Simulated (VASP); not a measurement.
# HfO2: single point with PBE

The system is HfO2.

```
Hf O
1.0
     3.55802    0.00000    0.00000
     0.00000    3.55802    0.00000
     0.00000    0.00000    5.17186
Hf O
2 4
Direct
  0.50000 0.50000 0.50000
  0.00000 0.00000 0.00000
  0.00000 0.50000 0.69721
  0.50000 0.00000 0.80279
  0.50000 0.00000 0.30279
  0.00000 0.50000 0.19721
```

```
Program                : VASP 6.6.1
Task                   : single point
Functional             : PBE
Potentials or basis    : VASP PAW PBE potentials, release 64 (Hf_pv, O)
Cutoff                 : 520 eV
k mesh                 : 8 × 8 × 6
Occupations            : gaussian, width 0.05 eV
Spin                   : no spin polarisation
Dipole correction      : no
Charge                 : -0.1
Further INCAR settings : ALGO = Normal; EDIFF = 1e-06; NBANDS = 31; NELECT = 44.1
```

- Largest force: 0.126 eV/Å

Forces in eV/Å, atoms in the order of the input:
```
Hf   0.000  0.000  0.000
Hf   0.000  0.000  0.000
O    0.000  0.000  0.126
O    0.000  0.000 -0.126
O    0.000  0.000 -0.126
O    0.000  0.000  0.126
```

Levels at points of the mesh, in eV from the Fermi level:
| k point | band 20 | band 21 | band 22 | band 23 | band 24 | band 25 |
| --- | --- | --- | --- | --- | --- | --- |
| (0.00, 0.00, 0.00) | -5.20 | -5.15 | -5.15 | -0.31 | -0.29 | 0.94 |
| (0.50, 0.00, 0.00) | -6.51 | -5.21 | -5.21 | 0.10 | 0.10 | 1.13 |
| (0.50, 0.50, 0.00) | -5.86 | -5.61 | -5.61 | 0.73 | 0.73 | 1.12 |
| (0.00, 0.00, 0.50) | -5.69 | -5.07 | -5.07 | 0.36 | 0.36 | 0.67 |
| (0.50, 0.00, 0.50) | -6.46 | -6.02 | -6.02 | 0.24 | 0.24 | 0.60 |
| (0.50, 0.50, 0.50) | -6.48 | -5.12 | -5.12 | 0.95 | 0.95 | 1.27 |

It took 46 s on 1 thread of Intel(R) Xeon(R) 6975P-C (Granite Rapids), with other jobs on the host, peak memory 0.24 GiB.

Caveat: the cell carries a net charge on a neutralising background, which shifts energy and pressure; the cell is charged against a uniform background, so pressure and absolute levels hang on convention; spin-orbit coupling is left out, which moves the levels of the heavy elements.
